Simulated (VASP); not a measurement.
Write the native input for VASP 6.6.1 that does the following.

| Item | Value |
| --- | --- |
| Task | relaxation of the atoms |
| Functional | revPBE |
| Dispersion | D3(BJ) |
| Potentials or basis | VASP PAW PBE potentials, release 64 (Hf_pv, Si, C) |
| Cutoff | 520 eV |
| k mesh | 12 × 12 × 1 |
| Occupations | methfessel-paxton, width 0.1 eV |
| Spin | no spin polarisation |
| Dipole correction | yes |
| Atoms held fixed (from 0) | [0] |
| Further INCAR settings | ALGO = Normal; EDIFF = 1e-07; NELMDL = -8; IBRION = 2; EDIFFG = -0.02; NSW = 80 |

The structure of Hf3SiC (an interface model) lies in POSCAR:

```
Hf3SiC
1.0
    3.0962194875      0.0000000000      0.0000000000
   -1.5481097438      2.6814047318      0.0000000000
    0.0000000000      0.0000000000     21.8999602618
Hf Si C
3 1 1
Selective dynamics
Direct
    0.6666666667      0.3333333333      0.3196352832  F F F
    0.3333333333      0.6666666667      0.4301049175  T T T
    0.6666666667      0.3333333333      0.5487647139  T T T
    0.6666666667      0.3333333333      0.6740558162  T T T
    0.0000000000      1.0000000000      0.6778919696  T T T
```

The input as run:

INCAR

```
SYSTEM = Hf3SiC
ALGO = Normal
DIPOL = 0.5 0.5 0.530
EDIFF = 1E-7
EDIFFG = -0.02
ENCUT = 520
GGA = RE
GGA_COMPAT = .False.
IBRION = 2
IDIPOL = 3
ISIF = 2
ISMEAR = 1
IVDW = 12
LASPH = .True.
LCHARG = .False.
LDIPOL = .True.
LREAL = .False.
LWAVE = .False.
NELM = 120
NELMDL = -8
NELMIN = 4
NSW = 80
PREC = Accurate
SIGMA = 0.1
```

KPOINTS

```
k-points
0
Gamma
  12 12 1
  0 0 0
```

Potentials or basis: VASP PAW PBE potentials, release 64 (Hf_pv, Si, C).

Run with:

```bash
$ cat potpaw_PBE.64/Hf_pv/POTCAR potpaw_PBE.64/Si/POTCAR potpaw_PBE.64/C/POTCAR > POTCAR
$ mpirun -np 1 vasp_std > vasp.out
```

Results of the run:

- Energy gained by relaxing: 0.3 meV/atom
- Ionic steps: 6
- Band gap on the k mesh: zero (bands 19 and 20 overlap by 0.92 eV)
- Dispersion energy per atom: -0.561 eV

Caveat: spin-orbit coupling is left out, which moves the levels of the heavy elements.

Wall time 20 min on 1 thread of Intel Xeon 8259CL (shared host), peak memory 0.37 GiB.
